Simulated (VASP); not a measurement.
WS2: single point with PBE

The system is WS2.

```xyz
3
Lattice="1.5018 0.8671 5.8204 -1.5018 0.8671 5.8204 0.0000 -1.7342 5.8204" Properties=species:S:1:pos:R:3 pbc="T T T"
W     0.0000    0.0000    0.0772
S     0.0000    0.0000    4.3251
S     0.0000    0.0000    7.3162
```

```
Program             : VASP 6.6.1
Task                : single point
Functional          : PBE
Potentials or basis : VASP PAW PBE potentials, release 64 (W_sv, S)
Cutoff              : 500 eV
k mesh              : 3 × 3 × 3
Occupations         : gaussian, width 0.01 eV
Spin                : no spin polarisation
```

The pressure is 41.4 GPa and the largest force is 4.840 eV/Å. The band gap on the k mesh is 1.42 eV, indirect (least direct gap 2.29 eV).

Forces in eV/Å, atoms in the order of the input:
```
W    0.000  0.000 -3.704
S    0.000  0.000 -1.136
S    0.000  0.000  4.840
```

Stress tensor (GPa, compression positive):
```
41.75  0.00  0.00
 0.00 41.75  0.00
 0.00  0.00 40.62
```

Levels at points of the mesh, in eV from the valence-band top:
| k point | band 9 | band 10 | band 11 | band 12 | band 13 | band 14 | band 15 | band 16 | band 17 | band 18 |
| --- | --- | --- | --- | --- | --- | --- | --- | --- | --- | --- |
| (0.00, 0.00, 0.00) | -4.22 | -2.53 | -2.53 | -2.14 | -1.14 | 2.39 | 2.39 | 3.17 | 3.17 | 5.38 |

Wall time 12 s on 1 thread of Intel(R) Xeon(R) 6975P-C (Granite Rapids) (shared host), peak memory 0.3 GiB.

Caveat: the k points lie up to 0.81 Å⁻¹ apart; spin-orbit coupling is left out, which moves the levels of the heavy elements; forces of over 1 eV/Å act on the atoms, so gaps and moduli don't describe the material at rest. Expect the measured gap to be larger: semilocal functionals such as PBE lack the derivative discontinuity.
